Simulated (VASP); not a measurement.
Write the native input for VASP 6.6.1 that does the following.

```yaml
Task: relaxation of cell and atoms
Functional: PBE
Potentials_or_basis: VASP PAW PBE potentials, release 64 (Be, Te)
Cutoff: 600 eV
k_mesh: 5 × 5 × 2
Occupations: gaussian, width 0.2 eV
Spin: no spin polarisation
Dipole_correction: no
Further_INCAR_settings: ALGO = Normal; EDIFF = 1e-07; IBRION = 2; EDIFFG = -0.08; NSW = 36; ISIF = 3
```

The structure of Be5Te2 lies in POSCAR:

```
Be5Te2
1.0
    3.9707693100      0.0000000000      0.0000000000
   -1.9853846600      3.4387871000      0.0000000000
    0.0000000000      0.0000000000      7.9778396500
Be Te
5 2
Direct
    0.5000000000      0.0000000000      0.0000000000
    0.0000000000      0.5000000000      0.0000000000
    0.5000000000      0.5000000000      0.0000000000
    0.3333333300      0.6666666700      0.4401275900
    0.6666666700      0.3333333300      0.5598724100
    0.0000000000      0.0000000000      0.1573909300
    0.0000000000      0.0000000000      0.8426090700
```

The cell was generated, and may not be a known phase.

The input as run:

INCAR

```
  ALGO = Normal
  EDIFF = 1E-7
  EDIFFG = -0.08
  ENCUT = 600
  GGA = PE
  GGA_COMPAT = False
  IBRION = 2
  ISIF = 3
  ISMEAR = 0
  LASPH = True
  LCHARG = False
  LREAL = False
  LWAVE = False
  NELM = 120
  NELMIN = 4
  NSW = 36
  PREC = Accurate
  SIGMA = 0.2
```

KPOINTS

```
k-points
0
Gamma
  5 5 2
```

Potentials or basis: VASP PAW PBE potentials, release 64 (Be, Te).

The run is started by

```bash
$ cat potpaw_PBE.64/Be/POTCAR potpaw_PBE.64/Te/POTCAR > POTCAR
$ mpirun -np 1 vasp_std > vasp.out
```

Results of the run:

```yaml
Relaxed_volume: 15.84 Å³/atom
Relaxed_cell: a = 4.060 Å, b = 4.060 Å, c = 7.769 Å, α = 90.00°, β = 90.00°, γ = 120.00°
Space_group_after_relaxing_to_0.1_Å: P-3m1 (No. 164)
Energy_gained_by_relaxing: 842.6 meV/atom
Ionic_steps: 14
Pressure_after_relaxing: 0.1 GPa
Largest_force_after_relaxing: 0.024 eV/Å
Band_gap_on_the_k_mesh: zero (bands 11 and 12 overlap by 1.71 eV)
```

Caveat: the k points lie up to 0.40 Å⁻¹ apart in the final cell, too coarse for converged energies and pressures of a metal; spin-orbit coupling is left out, which moves the levels of the heavy elements.

Wall time 6.6 min on 1 thread of Intel Xeon 8481C (shared host), peak memory 0.26 GiB.
